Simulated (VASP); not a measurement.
# Pt4S8Br in VASP: single point with PBE+D3(BJ)

Aim: the single point of Pt4S8Br with PBE+D3(BJ).

Program: VASP 6.6.1. These are calculated values, not measurements. Logs are shortened: lines on timing, memory, paths and dates and some standing lists are left out, and cuts for length are marked.

## Step 1: The cell of the first run

The cell holds a slab with vacuum, 13 atoms: a = 7.140 Å, b = 7.140 Å, c = 13.900 Å, α = 90.00°, β = 90.00°, γ = 120.00°.

## Step 2: Single point, PBE+D3(BJ), collinear spin

INCAR

```
PREC = Accurate
ENCUT = 520
EDIFF = 1E-6
ISMEAR = 0
SIGMA = 0.02
LREAL = F
LASPH = T
NELM = 150
ALGO = Normal
ISIF = 2
LWAVE = F
LCHARG = T
ISPIN = 2
MAGMOM = 0 0 0 0.12 0.12 0 0 0 0 0 0 0.12 0.24
LORBIT = 11
LMAXMIX = 4
GGA = PE
IVDW = 12
LELF = T
LVHAR = T
NBANDS = 64
```

KPOINTS

```
Automatic mesh
0
Gamma
  2 2 1
```

POSCAR

```
Pt4S8Br
1.0
    7.1400000000      0.0000000000      0.0000000000
   -3.5700000000      6.1834210000      0.0000000000
    0.0000000000      0.0000000000     13.9000000000
Pt S Br
4 8 1
Direct
   -0.0221478989     -0.0036829127      0.1715381295
   -0.0201860811      0.4976617313      0.1731497122
    0.4804197814     -0.0036803252      0.1715166906
    0.4823796333      0.5027897987      0.1707744604
    0.3109320640      0.1598946603      0.2571238129
    0.1462017851      0.3318685563      0.0835187050
    0.3147766783      0.6653208636      0.2606384173
    0.1452258902      0.8285397355      0.0832181295
    0.8126442348      0.1633797860      0.2608469784
    0.6476628937      0.3319005774      0.0835115827
    0.8125084590      0.6653029124      0.2606459712
    0.6502181216      0.8384522095      0.0808087050
    0.2420395880      0.0214329576      0.4218451799
```

Potentials or basis: VASP PAW PBE potentials, release 64 (Pt, S, Br).

Started as:

```bash
$ cat potpaw_PBE.64/Pt/POTCAR potpaw_PBE.64/S/POTCAR potpaw_PBE.64/Br/POTCAR > POTCAR
$ mpirun -np 1 vasp_std > vasp.out
```

OUTCAR:

```text
PREC = Accurate
   ENCUT = 520
   EDIFF = 1E-6
   ISMEAR = 0
   LREAL = F
   LASPH = T
   NELM = 150
   ISIF = 2
   ISPIN = 2
   LORBIT = 11
   GGA = PE
   IVDW = 12
 IVDW          = 12

 ion  position               nearest neighbor table
   1  0.978  0.996  0.172-   5 2.38  12 2.39  11 2.39   9 2.40   8 2.41   6 2.41
   2  0.980  0.498  0.173-   8 2.40   9 2.40  11 2.40   7 2.40  10 2.40   6 2.40
   3  0.480  0.996  0.172-   5 2.38  12 2.39   7 2.39   9 2.40  10 2.41   8 2.41
   4  0.482  0.503  0.171-   7 2.39  11 2.39   6 2.41  10 2.41  12 2.42   5 2.44
   5  0.311  0.160  0.257-   1 2.38   3 2.38   4 2.44  13 2.44
   6  0.146  0.332  0.084-   2 2.40   4 2.41   1 2.41
   7  0.315  0.665  0.261-   3 2.39   4 2.39   2 2.40
   8  0.145  0.829  0.083-   2 2.40   1 2.41   3 2.41
   9  0.813  0.163  0.261-   2 2.40   3 2.40   1 2.40
  10  0.648  0.332  0.084-   2 2.40   4 2.41   3 2.41
  11  0.813  0.665  0.261-   1 2.39   4 2.39   2 2.40
  12  0.650  0.838  0.081-   1 2.39   3 2.39   4 2.42
  13  0.242  0.021  0.422-   5 2.44

  LATTYP: Found a hexagonal cell.
 ALAT       =     7.1400000000
 C/A-ratio  =     1.9467787115

  Lattice vectors:

 A1 = (   7.1400000000,   0.0000000000,   0.0000000000)
 A2 = (  -3.5700000000,   6.1834210000,   0.0000000000)
 A3 = (   0.0000000000,   0.0000000000,  13.9000000000)

Analysis of symmetry for initial positions (statically):
=====================================================================
 Subroutine PRICEL returns:
 Original cell was already a primitive cell.

 Routine SETGRP: Setting up the symmetry group for a
 hexagonal supercell.

 Subroutine GETGRP returns: Found  1 space group operations
 (whereof  1 operations were pure point group operations)
 out of a pool of 24 trial point group operations.

The static configuration has the point symmetry C_1 .

Analysis of symmetry for dynamics (positions and initial velocities):
=====================================================================
 Subroutine PRICEL returns:
 Original cell was already a primitive cell.

 Routine SETGRP: Setting up the symmetry group for a
 hexagonal supercell.

 Subroutine GETGRP returns: Found  1 space group operations
 (whereof  1 operations were pure point group operations)
 out of a pool of 24 trial point group operations.

The dynamic configuration has the point symmetry C_1 .

Analysis of structural, dynamic, and magnetic symmetry:
=====================================================================
 Subroutine PRICEL returns:
 Original cell was already a primitive cell.

 Routine SETGRP: Setting up the symmetry group for a
 hexagonal supercell.

 Subroutine GETGRP returns: Found  1 space group operations
 (whereof  1 operations were pure point group operations)
 out of a pool of 24 trial point group operations.

The overall configuration has the point symmetry C_1 .

 Subroutine INISYM returns: Found  1 space group operations
 (whereof  1 operations are pure point group operations),
 and found     1 'primitive' translations

----------------------------------------------------------------------------------------

                                     Primitive cell

  volume of cell :     613.6798

  direct lattice vectors                    reciprocal lattice vectors
     7.140000000  0.000000000  0.000000000     0.140056022  0.080861387  0.000000000
    -3.570000000  6.183421000  0.000000000     0.000000000  0.161722774  0.000000000
     0.000000000  0.000000000 13.900000000     0.000000000  0.000000000  0.071942446

  length of vectors
     7.140000000  7.139999668 13.900000000     0.161722767  0.161722774  0.071942446

  position of ions in fractional coordinates (direct lattice)
     0.977852101  0.996317087  0.171538130
     0.979813919  0.497661731  0.173149712
     0.480419781  0.996319675  0.171516691
     0.482379633  0.502789799  0.170774460
     0.310932064  0.159894660  0.257123813
     0.146201785  0.331868556  0.083518705
     0.314776678  0.665320864  0.260638417
     0.145225890  0.828539736  0.083218129
     0.812644235  0.163379786  0.260846978
     0.647662894  0.331900577  0.083511583
     0.812508459  0.665302912  0.260645971
     0.650218122  0.838452209  0.080808705
     0.242039588  0.021432958  0.421845180

  ion indices of the primitive-cell ions
   primitive index   ion index
                 1           1
                 2           2
                 3           3
                 4           4
                 5           5
                 6           6
                 7           7
[... 26 lines left out ...]
     0.000000000  0.000000000  0.000000000

 Subroutine IBZKPT returns following result:
 ===========================================

 Found      4 irreducible k-points:

 Following reciprocal coordinates:
            Coordinates               Weight
  0.000000  0.000000  0.000000      1.000000
  0.500000 -0.000000  0.000000      1.000000
  0.000000  0.500000  0.000000      1.000000
  0.500000  0.500000  0.000000      1.000000
   k-points           NKPTS =      4   k-points in BZ     NKDIM =      4   number of bands    NBANDS=     64
   number of dos      NEDOS =    301   number of ions     NIONS =     13
   total plane-waves  NPLWV = 314928
   dimension x,y,z NGX =    54 NGY =   54 NGZ =  108
   dimension x,y,z NGXF=   108 NGYF=  108 NGZF=  216
   ions per type =               4   8   1
   NGX,Y,Z   is equivalent  to a cutoff of  12.57, 12.57, 12.92 a.u.
   NGXF,Y,Z  is equivalent  to a cutoff of  25.15, 25.15, 25.83 a.u.
 SYSTEM =  unknown system
   PREC   = accura    normal or accurate (medium, high low for compatibility)
   ISTART =      0    job   : 0-new  1-cont  2-samecut
   ICHARG =      2    charge: 1-file 2-atom 10-const
   ISPIN  =      2    spin polarized calculation?
   LNONCOLLINEAR =      F non collinear calculations
   LSORBIT =      F    spin-orbit coupling
   LASPH  =      T    aspherical Exc in radial PAW
   ENCUT  =  520.0 eV  38.22 Ry    6.18 a.u.  13.28 13.28 25.84*2*pi/ulx,y,z
   NELM   =    150;   NELMIN=  2; NELMDL= -5     # of ELM steps
   EDIFF  = 0.1E-05   stopping-criterion for ELM
   LREAL  =      F    real-space projection
   EDIFFG = 0.1E-04   stopping-criterion for IOM
   NSW    =      0    number of steps for IOM
   IBRION =     -1    ionic relax: 0-MD 1-quasi-New 2-CG
   NFREE  =      0    steps in history (QN), initial steepest desc. (CG)
   ISIF   =      2    stress and relaxation
   ISYM   =      2    0-nonsym 1-usesym 2-fastsym
   POTIM  = 0.5000    time-step for ionic-motion
   TEBEG  =    0.0;   TEEND  =   0.0 temperature during run
   PSTRESS=    0.0 pullay stress
   NELECT =      95.0000    total number of electrons
   NUPDOWN=      -1.0000    fix difference up-down
   EMIN   =  10.00;   EMAX   =-10.00  energy-range for DOS
   EFERMI =   0.00;   METHOD = LEGACY
   ISMEAR =     0;   SIGMA  =   0.02  broadening in eV -4-tet -1-fermi 0-gaus
   EFERMI_NEDOS =   21; number of points for ismear=-14 and -15
   IALGO  =     38    algorithm
   IMIX   =      4    mixing-type and parameters
     AMIX     =   0.40;   BMIX     =  1.00
     AMIX_MAG =   1.60;   BMIX_MAG =  1.00
  volume/ion in A,a.u.               =      47.21       318.56
  Fermi-wavevector in a.u.,A,eV,Ry     =   0.879027  1.661120 10.513059  0.772688
  Thomas-Fermi vector in A             =   1.999194
   LORBIT       =     11    0 simple, 1 ext, 2 COOP (PROOUT), +10 PAW based schemes
   GGA     = PE    functional components
   LHFCALC =     F    Hartree Fock is set to
   AEXX    =    0.0000 exact exchange contribution
   IVDW    =    12    specifies the selected vdW correction
   LEPSILON=     F    determine dielectric tensor
   LRPA    =     F    only Hartree local field effects (RPA)
 spin polarized calculation
 Gauss-broadening in eV      SIGMA  =   0.02
  energy-cutoff  :      520.00
  volume of cell :      613.68
 maximum number of plane-waves:     16521
 NGX is ok and might be reduce to    54
   NGX = 27   NGY = 27   NGZ = 51

 number of electron      94.9999999 magnetization       0.9998663

 Free energy of the ion-electron system (eV)
  ---------------------------------------------------
  ext. energy  EPLUGINS =         0.00000000
  ---------------------------------------------------
  free energy    TOTEN  =       -62.75361092 eV

  energy without entropy =      -62.75361092  energy(sigma->0) =      -62.75361092

 E-fermi :  -0.8601     XC(G=0):  -5.1212

 val. band max:       -1.0144906265   @ k =   0.5000   0.5000   0.0000
 cond. band min:      -0.7067985019   @ k =   0.0000   0.5000   0.0000
 fundamental gap:      0.3076921246
 Fermi energy:        -0.8600950689

 spin component 1

 k-point     1 :       0.0000    0.0000    0.0000
  band No.  band energies     occupation
      1     -16.1897      1.00000
      2     -15.4398      1.00000
      3     -14.2862      1.00000
      4     -14.1604      1.00000
      5     -14.1319      1.00000
      6     -13.9937      1.00000
[... 237 lines left out ...]
     58       4.4432      0.00000
     59       4.8148      0.00000
 Fermi energy:        -0.8600950689

 spin component 2

 k-point     1 :       0.0000    0.0000    0.0000
  band No.  band energies     occupation
      1     -16.0460      1.00000
      2     -15.2794      1.00000
      3     -14.1551      1.00000
      4     -14.1392      1.00000
      5     -14.1135      1.00000
      6     -13.8469      1.00000
[... 237 lines left out ...]
     58       4.4788      0.00000
     59       4.8696      0.00000
 [bands above 59 left out]

------------------------ aborting loop because EDIFF is reached ----------------------------------------

 Edisp (eV)   -3.57475

 E8    (eV) :    -1.5217

  FORCE on cell =-STRESS in cart. coord.  units (eV):
  Direction    XX          YY          ZZ          XY          YZ          ZX
  --------------------------------------------------------------------------------------
  -------------------------------------------------------------------------------------
  Total      -2.69057    -1.81118    -0.58471     0.00144    -0.02150    -0.00015
  in kB      -7.02445    -4.72858    -1.52654     0.00375    -0.05614    -0.00039
  external pressure =       -4.43 kB  Pullay stress =        0.00 kB

 VOLUME and BASIS-vectors are now :
 -----------------------------------------------------------------------------
  energy-cutoff  :      520.00
  volume of cell :      613.68
      direct lattice vectors                 reciprocal lattice vectors
     7.140000000  0.000000000  0.000000000     0.140056022  0.080861387  0.000000000
    -3.570000000  6.183421000  0.000000000     0.000000000  0.161722774  0.000000000
     0.000000000  0.000000000 13.900000000     0.000000000  0.000000000  0.071942446

 POSITION                                       TOTAL-FORCE (eV/Angst)
 -----------------------------------------------------------------------------------
      3.42501      6.16065      2.38438        -0.003198     -0.001184     -0.006406
      5.21922      3.07725      2.40678         0.000040     -0.000935      0.001648
     -0.12666      6.16066      2.38408         0.002521     -0.000057     -0.006020
      1.64923      3.10896      2.37376         0.000546      0.004742     -0.005368
      1.64923      0.98870      3.57402         0.000808     -0.004378     -0.033019
     -0.14089      2.05208      1.16091         0.001048     -0.002005      0.037964
     -0.12769      4.11396      3.62287        -0.001409      0.000332     -0.037194
     -1.92097      5.12321      1.15673         0.000968      0.002335      0.039252
      5.21901      1.01025      3.62577         0.000747      0.002207     -0.038381
      3.43943      2.05228      1.16081        -0.001749     -0.003259      0.037543
      3.42618      4.11385      3.62298         0.001228      0.000616     -0.036676
      1.64928      5.18450      1.12324        -0.000823      0.006439      0.040714
      1.65165      0.13253      5.86365        -0.000727     -0.004852      0.005942
 -----------------------------------------------------------------------------------
    total drift:                                0.000054     -0.000047     -0.000212

  FREE ENERGIE OF THE ION-ELECTRON SYSTEM (eV)
  ---------------------------------------------------
  free  energy   TOTEN  =       -66.3283620219 eV

  energy  without entropy=      -66.3283620219  energy(sigma->0) =      -66.32836202

 total charge

# of ion       s       p       d       tot
------------------------------------------
    1        0.691   0.775   7.962   9.428
    2        0.688   0.770   7.952   9.410
    3        0.691   0.775   7.962   9.428
    4        0.683   0.738   7.984   9.404
    5        1.382   2.202   0.000   3.585
    6        1.359   2.275   0.000   3.634
    7        1.362   2.268   0.000   3.630
    8        1.359   2.274   0.000   3.633
    9        1.360   2.270   0.000   3.630
   10        1.359   2.275   0.000   3.634
   11        1.362   2.268   0.000   3.630
   12        1.361   2.263   0.000   3.625
   13        1.628   3.125   0.017   4.770
--------------------------------------------------
tot         15.286  24.280  31.876  71.442

 magnetization (x)

# of ion       s       p       d       tot
------------------------------------------
    1       -0.001   0.002   0.036   0.037
    2       -0.000  -0.000   0.005   0.005
    3       -0.001   0.002   0.036   0.037
    4        0.005   0.013   0.115   0.133
    5        0.043   0.064   0.000   0.107
    6        0.001   0.003   0.000   0.004
    7        0.000   0.015   0.000   0.015
    8        0.001   0.002   0.000   0.002
    9        0.000   0.004   0.000   0.004
   10        0.001   0.003   0.000   0.004
   11        0.000   0.015   0.000   0.015
   12        0.006   0.107   0.000   0.113
   13        0.013   0.252   0.002   0.267
--------------------------------------------------
tot          0.069   0.481   0.194   0.745
```

It took 9.4 min on 1 thread of Intel Xeon Platinum 8488C (Sapphire Rapids), shared host; peak memory 1 GiB.

What came out:

| Property | Result |
| --- | --- |
| Free energy | -66.3284 eV |
| Largest force | 0.041 eV/Å |
| Band gap on the k mesh | 0.31 eV (least direct gap 0.34 eV) |
| Net moment | 1.00 μB per cell |
| Site moments | Pt +0.04, +0.01, +0.13 (each value once); S +0.11, +0.00, +0.01 (each value once); Br +0.27 μB |
| Valence electrons inside the program's atomic spheres | Pt 9.43, 9.41, 9.40 (each value once); S 3.58, 3.63, 3.62 (each value once); Br 4.77 |
| Dispersion energy per atom | -0.275 eV |

Forces on the atoms (eV/Å):
```
Pt  -0.003 -0.001 -0.006
Pt   0.000 -0.001  0.002
Pt   0.003  0.000 -0.006
Pt   0.001  0.005 -0.005
S    0.001 -0.004 -0.033
S    0.001 -0.002  0.038
S   -0.001  0.000 -0.037
S    0.001  0.002  0.039
S    0.001  0.002 -0.038
S   -0.002 -0.003  0.038
S    0.001  0.001 -0.037
S   -0.001  0.006  0.041
Br  -0.001 -0.005  0.006
```

Caveat: the k points lie up to 0.51 Å⁻¹ apart; there is no dipole correction, which matters where the two faces differ; spin-orbit coupling is left out, which moves the levels of the heavy elements.
